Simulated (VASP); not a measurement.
Here is a VASP 6.6.1 calculation.

The input INCAR:

```
ALGO = Normal
EDIFF = 1E-6
ENCUT = 500
GGA = PE
GGA_COMPAT = F
ISIF = 2
ISMEAR = 0
LASPH = T
LCHARG = F
LREAL = F
LWAVE = F
NBANDS = 28
NELM = 120
PREC = Accurate
SIGMA = 0.1
```

Contents of KPOINTS:

```
k-points
0
Gamma
  12 12 12
```

Contents of POSCAR:

```
Au3S
1.0
    4.1504313247      0.0000000000      0.0000000000
    0.0000000000      4.1504313247      0.0000000000
    0.0000000000      0.0000000000      4.1504313247
S Au
1 3
Direct
    0.0000000000      0.0000000000      0.0000000000
    0.0000000000      0.5000000000      0.5000000000
    0.5000000000      0.0000000000      0.5000000000
    0.5000000000      0.5000000000      0.0000000000
```

Potentials or basis: VASP PAW PBE potentials, release 64 (S, Au).

Run with:

```sh
$ cat potpaw_PBE.64/S/POTCAR potpaw_PBE.64/Au/POTCAR > POTCAR
$ mpirun -np 1 vasp_std > vasp.out
```

Predict the pressure.

-0.2 GPa.

What does it give for the band gap on the k mesh?

Zero (an odd number of electrons rules out a gap without spin polarisation).

Caveat: spin-orbit coupling is left out, which moves the levels of the heavy elements.

Cost: the PBE single point behind this (4 atoms in its input) took 2.1 min (wall time) on one MPI rank of Intel Xeon (Emerald Rapids). The host was shared with other jobs, which can slow a run.
